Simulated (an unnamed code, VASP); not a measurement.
**One calculation of C, two programs**

```xyz
2
Lattice="0.0000 1.9335 1.8276 1.5362 0.0000 1.8276 1.5362 1.9335 0.0000" Properties=species:S:1:pos:R:3 pbc="T T T"
C     1.5362    1.9335    1.8276
C     2.3043    2.9003    2.7414
```

Change from the starting cell: strain +e along x and -e along y -0.1125, strain +e along z and -e/2 along x and y +0.0350.

Alike in both runs: task single point; functional LDA; k mesh 12 × 12 × 12; occupations gaussian, width 0.05 eV; no spin polarisation.

|  | VASP | unnamed code |
| --- | --- | --- |
| version | VASP 6.6.1 | unnamed code |
| potentials or method | VASP PAW LDA potentials, release 64 (C), cutoff 520 eV | scalar-relativistic, plane waves, PAW |
| valence electrons in the cell | 8 | 8 |

|  | VASP | unnamed code | unnamed code less VASP |
| --- | --- | --- | --- |
| gap on the k mesh at the Fermi level (eV) | none | none | - |
| pressure (GPa) | 8.8 | 7.1 | -1.70 |
| traceless stress, the component that is largest in VASP (GPa) | 103.66 | 103.94 | +0.273 |

LDA's correlation is that of Perdew and Zunger in VASP and of Perdew and Wang (1992) in the unnamed code. A gap of «none» marks a metal or a gap that the smearing closes.

Time and hardware:

- unnamed code: 1.9 s of wall time on 1 thread of an Arm Neoverse V2, started by `dft run input.yaml --threads 1 --pin off --max-ram 2048MiB --backend cpu --events-out ev --progress --plain --runs-dir out`.

Each time is that of a single run on a shared host, so it is rough. A time includes anything else that the run computed. The unnamed code was a development build. These times show the scale of the cost.
